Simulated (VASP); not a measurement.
# Be2S (Pc) in VASP: single point with PBE

Aim: the single point of Be2S with PBE.

All numbers are computed with VASP 6.6.1; they aren't measurements. Logs are shortened: lines on timing, memory, paths and dates and some standing lists are left out, and cuts for length are marked.

## Step 1: The cell of the first run

The structure is monoclinic, space group Pc (No. 7). Conventional cell: a = 3.298 Å, b = 5.827 Å, c = 4.971 Å, α = 90.00°, β = 122.95°, γ = 90.00°. Be (site symmetry 1) has 3 S at 2.06 to 2.14 Å and 2 Be at 2.30 to 2.44 Å within 2.7 Å. Be (site symmetry 1) has 1 S at 2.05 Å and 4 Be at 2.30 to 2.61 Å within 2.7 Å. Within 2.7 Å of S (site symmetry 1) lie 4 Be at 2.05 to 2.14 Å.

The cell was generated, and may not be a known phase.

## Step 2: Single point, PBE

Contents of INCAR:

```
SYSTEM = Be2S
  ALGO = Normal
  EDIFF = 1E-6
  ENCUT = 600
  GGA = PE
  GGA_COMPAT = .FALSE.
  ISIF = 2
  ISMEAR = 0
  LASPH = .TRUE.
  LCHARG = .TRUE.
  LELF = .TRUE.
  LREAL = .FALSE.
  LVHAR = .TRUE.
  LWAVE = .FALSE.
  NBANDS = 19
  NELM = 120
  PREC = Accurate
  SIGMA = 0.2
```

Contents of KPOINTS:

```
k-points
0
G
  6 3 4
  0 0 0
```

Contents of POSCAR:

```
Be2S
1.0
    4.2000482325      0.0000000000     -0.3428950081
    0.0000000000      5.8274051315      0.0000000000
   -4.3980189927      0.0000000000      3.6349549600
Be S
4 2
Direct
    0.7390349021      0.1887928222      0.4752560765
    0.4871863199      0.5670244701      0.2847835852
    0.7390349021      0.8112071778      0.9752560765
    0.4871863199      0.4329755299      0.7847835852
   -0.1012212419      0.8571045113      0.4274613283
   -0.1012212419      0.1428954887      0.9274613283
```

Potentials or basis: VASP PAW PBE potentials, release 64 (Be, S).

Command:

```console
$ cat potpaw_PBE.64/Be/POTCAR potpaw_PBE.64/S/POTCAR > POTCAR
$ mpirun -np 1 vasp_std > vasp.out
```

OUTCAR:

```text
SYSTEM = Be2S
   EDIFF = 1E-6
   ENCUT = 600
   GGA = PE
   ISIF = 2
   ISMEAR = 0
   LASPH = .TRUE.
   LREAL = .FALSE.
   NELM = 120
   PREC = Accurate

 ion  position               nearest neighbor table
   1  0.739  0.189  0.475-   6 2.06   6 2.08   5 2.14   2 2.30
   2  0.487  0.567  0.285-   5 2.05   1 2.30
   3  0.739  0.811  0.975-   5 2.06   5 2.08   6 2.14   4 2.30
   4  0.487  0.433  0.785-   6 2.05   3 2.30
   5  0.899  0.857  0.427-   2 2.05   3 2.06   3 2.08   1 2.14
   6  0.899  0.143  0.927-   4 2.05   1 2.06   1 2.08   3 2.14

  LATTYP: Found a simple monoclinic cell.
 ALAT       =     3.2980071481
 B/A-ratio  =     1.7669473927
 C/A-ratio  =     1.2777480147
 COS(beta)  =    -0.1410516119

  Lattice vectors:

 A1 = (  -0.1979707602,   0.0000000000,   3.2920599519)
 A2 = (   0.0000000000,  -5.8274051315,   0.0000000000)
 A3 = (   4.2000482325,   0.0000000000,  -0.3428950081)

Analysis of symmetry for initial positions (statically):
=====================================================================
 Subroutine PRICEL returns:
 Original cell was already a primitive cell.

 Routine SETGRP: Setting up the symmetry group for a
 simple monoclinic supercell.

 Subroutine GETGRP returns: Found  2 space group operations
 (whereof  1 operations were pure point group operations)
 out of a pool of  4 trial point group operations.

The static configuration has the point symmetry C_1 .
 The point group associated with its full space group is C_1h.

Analysis of symmetry for dynamics (positions and initial velocities):
=====================================================================
 Subroutine PRICEL returns:
 Original cell was already a primitive cell.

 Routine SETGRP: Setting up the symmetry group for a
 simple monoclinic supercell.

 Subroutine GETGRP returns: Found  2 space group operations
 (whereof  1 operations were pure point group operations)
 out of a pool of  4 trial point group operations.

The dynamic configuration has the point symmetry C_1 .
 The point group associated with its full space group is C_1h.

 Subroutine INISYM returns: Found  2 space group operations
 (whereof  1 operations are pure point group operations),
 and found     1 'primitive' translations

----------------------------------------------------------------------------------------

                                     Primitive cell

  volume of cell :      80.1788

  direct lattice vectors                    reciprocal lattice vectors
     4.200048233  0.000000000 -0.342895008     0.264188832  0.000000000  0.319648390
     0.000000000  5.827405131  0.000000000     0.000000000  0.171602965  0.000000000
    -4.398018993  0.000000000  3.634954960     0.024921638  0.000000000  0.305259859

  length of vectors
     4.214022086  5.827405131  5.705739971     0.414693661  0.171602965  0.306275480

  position of ions in fractional coordinates (direct lattice)
     0.739034902  0.188792822  0.475256077
     0.487186320  0.567024470  0.284783585
     0.739034902  0.811207178  0.975256077
     0.487186320  0.432975530  0.784783585
     0.898778758  0.857104511  0.427461328
     0.898778758  0.142895489  0.927461328

  ion indices of the primitive-cell ions
   primitive index   ion index
                 1           1
                 2           2
                 3           3
                 4           4
                 5           5
                 6           6

----------------------------------------------------------------------------------------

 KPOINTS: k-points

Automatic generation of k-mesh.
 Grid dimensions read from file:
 generate k-points for:    6    3    4

 Generating k-lattice:

  Cartesian coordinates                     Fractional coordinates (reciprocal lattice)
     0.044031472  0.000000000  0.053274732     0.166666667  0.000000000  0.000000000
     0.000000000  0.057200988  0.000000000     0.000000000  0.333333333  0.000000000
     0.006230410  0.000000000  0.076314965    -0.000000000  0.000000000  0.250000000

  Length of vectors
     0.069115610  0.057200988  0.076568870

  Shift w.r.t. Gamma in fractional coordinates (k-lattice)
     0.000000000  0.000000000  0.000000000

 Subroutine IBZKPT returns following result:
 ===========================================

 Found     28 irreducible k-points:

 Following reciprocal coordinates:
            Coordinates               Weight
  0.000000  0.000000  0.000000      1.000000
  0.166667  0.000000 -0.000000      2.000000
  0.333333  0.000000  0.000000      2.000000
  0.500000  0.000000 -0.000000      1.000000
  0.000000  0.333333  0.000000      2.000000
  0.166667  0.333333 -0.000000      4.000000
[... 16 lines left out ...]
  0.333333  0.000000  0.500000      2.000000
  0.500000  0.000000  0.500000      1.000000
 [... further k-points ...]
   k-points           NKPTS =     28   k-points in BZ     NKDIM =     28   number of bands    NBANDS=     19
   number of dos      NEDOS =    301   number of ions     NIONS =      6
   total plane-waves  NPLWV =  82944
   dimension x,y,z NGX =    36 NGY =   48 NGZ =   48
   dimension x,y,z NGXF=    72 NGYF=   96 NGZF=   96
   ions per type =               4   2
   NGX,Y,Z   is equivalent  to a cutoff of  14.20, 13.69, 13.99 a.u.
   NGXF,Y,Z  is equivalent  to a cutoff of  28.40, 27.39, 27.97 a.u.
 SYSTEM =  Be2S
   PREC   = accura    normal or accurate (medium, high low for compatibility)
   ISTART =      0    job   : 0-new  1-cont  2-samecut
   ICHARG =      2    charge: 1-file 2-atom 10-const
   ISPIN  =      1    spin polarized calculation?
   LNONCOLLINEAR =      F non collinear calculations
   LSORBIT =      F    spin-orbit coupling
   LASPH  =      T    aspherical Exc in radial PAW
   ENCUT  =  600.0 eV  44.10 Ry    6.64 a.u.   8.42 11.64 11.40*2*pi/ulx,y,z
   NELM   =    120;   NELMIN=  2; NELMDL= -5     # of ELM steps
   EDIFF  = 0.1E-05   stopping-criterion for ELM
   LREAL  =      F    real-space projection
   EDIFFG = 0.1E-04   stopping-criterion for IOM
   NSW    =      0    number of steps for IOM
   IBRION =     -1    ionic relax: 0-MD 1-quasi-New 2-CG
   NFREE  =      0    steps in history (QN), initial steepest desc. (CG)
   ISIF   =      2    stress and relaxation
   ISYM   =      2    0-nonsym 1-usesym 2-fastsym
   POTIM  = 0.5000    time-step for ionic-motion
   TEBEG  =    0.0;   TEEND  =   0.0 temperature during run
   PSTRESS=    0.0 pullay stress
   NELECT =      20.0000    total number of electrons
   NUPDOWN=      -1.0000    fix difference up-down
   EMIN   =  10.00;   EMAX   =-10.00  energy-range for DOS
   EFERMI =   0.00;   METHOD = LEGACY
   ISMEAR =     0;   SIGMA  =   0.20  broadening in eV -4-tet -1-fermi 0-gaus
   EFERMI_NEDOS =   21; number of points for ismear=-14 and -15
   IALGO  =     38    algorithm
   IMIX   =      4    mixing-type and parameters
     AMIX     =   0.40;   BMIX     =  1.00
     AMIX_MAG =   1.60;   BMIX_MAG =  1.00
  volume/ion in A,a.u.               =      13.36        90.18
  Fermi-wavevector in a.u.,A,eV,Ry     =   1.030540  1.947438 14.449563  1.062013
  Thomas-Fermi vector in A             =   2.164643
   LORBIT       =      0    0 simple, 1 ext, 2 COOP (PROOUT), +10 PAW based schemes
   GGA     = PE    functional components
   LHFCALC =     F    Hartree Fock is set to
   AEXX    =    0.0000 exact exchange contribution
   IVDW    =     0    specifies the selected vdW correction
   LEPSILON=     F    determine dielectric tensor
   LRPA    =     F    only Hartree local field effects (RPA)
 non-spin polarized calculation
 Gauss-broadening in eV      SIGMA  =   0.20
  energy-cutoff  :      600.00
  volume of cell :       80.18
 maximum number of plane-waves:      2703
 NGX is ok and might be reduce to    36

 number of electron      20.0000000 magnetization

 Free energy of the ion-electron system (eV)
  ---------------------------------------------------
  ext. energy  EPLUGINS =         0.00000000
  ---------------------------------------------------
  free energy    TOTEN  =       -23.79049535 eV

  energy without entropy =      -23.78475416  energy(sigma->0) =      -23.78762475

 E-fermi :   4.8721     XC(G=0):  -9.6968

 val. band max:        4.7700969757   @ k =   0.5000   0.0000   0.5000
 cond. band min:       5.2532930181   @ k =   0.5000   0.3333  -0.0000
 fundamental gap:      0.4831960424
 Fermi energy:         4.8720630452

 k-point     1 :       0.0000    0.0000    0.0000
  band No.  band energies     occupation
      1     -10.0449      2.00000
      2      -8.0641      2.00000
      3      -1.8934      2.00000
      4      -0.3829      2.00000
      5       0.3576      2.00000
      6       1.9002      2.00000
[... 11 lines left out ...]
     18      12.0692      0.00000
     19      12.8113      0.00000

 k-point     2 :       0.1667    0.0000   -0.0000
  band No.  band energies     occupation
      1      -9.6179      2.00000
      2      -8.1582      2.00000
      3      -1.4238      2.00000
      4      -1.1410      2.00000
      5       0.3775      2.00000
      6       0.6564      2.00000
[... 11 lines left out ...]
     18      12.0398      0.00000
     19      12.3729      0.00000

 k-point     3 :       0.3333    0.0000    0.0000
  band No.  band energies     occupation
      1      -8.5457      2.00000
      2      -8.3801      2.00000
      3      -1.4647      2.00000
      4      -1.0750      2.00000
      5      -0.5237      2.00000
      6       0.0957      2.00000
[... 11 lines left out ...]
     18      12.3617      0.00000
     19      12.8504      0.00000

 k-point     4 :       0.5000    0.0000   -0.0000
  band No.  band energies     occupation
      1      -8.4996      2.00000
      2      -7.8074      2.00000
      3      -2.0536      2.00000
      4      -1.7526      2.00000
      5       0.4216      2.00000
      6       0.5478      2.00000
[... 407 lines left out ...]
     18      12.6882      0.00000
     19      13.1281      0.00000

 k-point    23 :       0.3333    0.0000    0.5000
  band No.  band energies     occupation
      1      -9.4466      2.00000
      2      -8.2498      2.00000
      3      -1.4261      2.00000
      4      -1.1937      2.00000
      5       0.0830      2.00000
      6       0.7164      2.00000
[... 11 lines left out ...]
     18      12.2104      0.00000
     19      12.2180      0.00000

 k-point    24 :       0.5000    0.0000    0.5000
  band No.  band energies     occupation
      1      -9.0352      2.00000
      2      -9.0352      2.00000
      3      -1.5433      2.00000
      4      -1.5433      2.00000
      5       0.0689      2.00000
      6       0.0689      2.00000
[... 11 lines left out ...]
     18      11.1970      0.00000
     19      12.5563      0.00000

 [... further k-points ...]
[... 5 lines left out ...]
  --------------------------------------------------------------------------------------
  -------------------------------------------------------------------------------------
  Total        0.1193672     -0.0229890      0.1121891      0.0000000      0.0000000      0.0174982
  in kB        2.3852596     -0.4593778      2.2418234      0.0000000      0.0000000      0.3496590
  external PRESSURE =       1.3892350 kB  Pullay stress =       0.0000000 kB

 VOLUME and BASIS-vectors are now :
 -----------------------------------------------------------------------------
  energy-cutoff  :      600.00
  volume of cell :       80.18
      direct lattice vectors                 reciprocal lattice vectors
     4.200048233  0.000000000 -0.342895008     0.264188832  0.000000000  0.319648390
     0.000000000  5.827405131  0.000000000     0.000000000  0.171602965  0.000000000
    -4.398018993  0.000000000  3.634954960     0.024921638  0.000000000  0.305259859

 POSITION                                       TOTAL-FORCE (eV/Angst)
 -----------------------------------------------------------------------------------
      1.01380      1.10017      1.47412         0.012827     -0.016689      0.000828
      0.79372      3.30428      0.86812        -0.004361     -0.030245      0.008721
     -1.18521      4.72723      3.29160         0.012827      0.016689      0.000828
     -1.40529      2.52312      2.68560        -0.004361      0.030245      0.008721
      1.89493      4.99470      1.24562        -0.008466     -0.035225     -0.009549
     -0.30408      0.83271      3.06309        -0.008466      0.035225     -0.009549
 -----------------------------------------------------------------------------------
    total drift:                                0.000036      0.000000      0.000101

  FREE ENERGIE OF THE ION-ELECTRON SYSTEM (eV)
  ---------------------------------------------------
  free  energy   TOTEN  =       -23.7904953455 eV

  energy  without entropy=      -23.7847541630  energy(sigma->0) =      -23.78762475
```

Wall time 99 s (1 thread of Intel Xeon 8481C, shared host); peak memory 0.27 GiB.

What came out:

```yaml
Free_energy: -23.7905 eV
Pressure: 0.1 GPa
Largest_force: 0.037 eV/Å
Band_gap_on_the_k_mesh: zero (bands 10 and 11 overlap by 0.57 eV)
```

Forces in eV/Å, atoms in the order of the input:
```
Be   0.013 -0.017  0.001
Be  -0.004 -0.030  0.009
Be   0.013  0.017  0.001
Be  -0.004  0.030  0.009
S   -0.008 -0.035 -0.010
S   -0.008  0.035 -0.010
```

Stress tensor (GPa, compression positive):
```
 0.24  0.00  0.03
 0.00 -0.05  0.00
 0.03  0.00  0.22
```

Levels at points of the mesh, in eV from the Fermi level:
| k point | band 7 | band 8 | band 9 | band 10 | band 11 | band 12 | band 13 | band 14 |
| --- | --- | --- | --- | --- | --- | --- | --- | --- |
| (0.00, 0.00, 0.00) | -2.65 | -2.20 | -1.44 | -1.17 | 1.92 | 3.13 | 3.96 | 5.13 |
| (0.50, 0.00, 0.00) | -3.86 | -3.71 | -1.66 | -1.29 | -0.68 | 0.93 | 5.28 | 5.74 |
| (0.00, 0.00, 0.50) | -3.55 | -3.55 | -0.89 | -0.89 | 1.74 | 1.74 | 3.71 | 3.71 |
| (0.50, 0.00, 0.50) | -2.31 | -2.31 | -0.10 | -0.10 | 3.41 | 3.41 | 5.60 | 5.60 |

Caveat: the k points lie up to 0.43 Å⁻¹ apart, too coarse for converged energies and pressures of a metal; semilocal functionals underestimate gaps, and a narrow one can read as zero.

The gap in the log of VASP goes by the Fermi energy; the results here count the filled bands.